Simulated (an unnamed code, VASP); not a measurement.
Two plane-wave programs on Ta

```
Ta
1.0
     2.86694    0.00000    0.00000
    -1.43347    2.48284    0.00000
     0.00000    0.00000    5.39690
Ta
2
Direct
  0.66667 0.33333 0.75000
  0.33333 0.66667 0.25000
```

Change from the starting cell: strain +0.0600 x Voigt [0, 0, 1, 0, 0, 0], atoms carried along.

Alike in both runs: task single point; functional PBEsol; k mesh 24 × 24 × 12; occupations gaussian, width 0.15 eV; no spin polarisation.

|  | VASP | unnamed code |
| --- | --- | --- |
| version | VASP 6.6.1 | unnamed code |
| potentials or method | VASP PAW PBE potentials, release 64 (Ta_pv) | scalar-relativistic, plane waves, PAW |
| plane-wave cutoff (eV) | 520 | 420 |
| valence electrons in the cell | 22 | 26 |

|  | VASP | unnamed code | unnamed code less VASP |
| --- | --- | --- | --- |
| gap on the k mesh at the Fermi level (eV) | none | none | - |
| pressure (GPa) | -9.3 | -9.4 | -0.08 |
| traceless stress, the component that is largest in VASP (GPa) | -6.73 | -6.72 | +0.013 |

VASP's potentials were made for PBE, not for PBEsol. A gap of «none» marks a metal or a gap that the smearing closes. With one functional, cell and mesh, what is left measures potentials, basis and numerics. VASP's potentials hold 22 valence electrons a cell and the unnamed code's 26, so a difference there can come from the potentials and not from the codes.

Neither program's run includes spin-orbit coupling.

Time and hardware:

|  | VASP | unnamed code |
| --- | --- | --- |
| wall time | not given | 13 s |
| run on | 1 core | 1 thread |
| processor | Intel Xeon Platinum 8488C (Sapphire Rapids) | Arm Neoverse V1 |
| launch command | `mpirun -np 1 vasp_std > vasp.out` | `dft run input.yaml --threads 1 --pin off --max-ram 2560MiB --backend cpu --events-out ev --progress --plain --runs-dir out` |

Each time is that of a single run on a host shared with other jobs, which can slow it. A run may also have computed things that aren't shown. The unnamed code was a development build. These times show the scale of the cost.
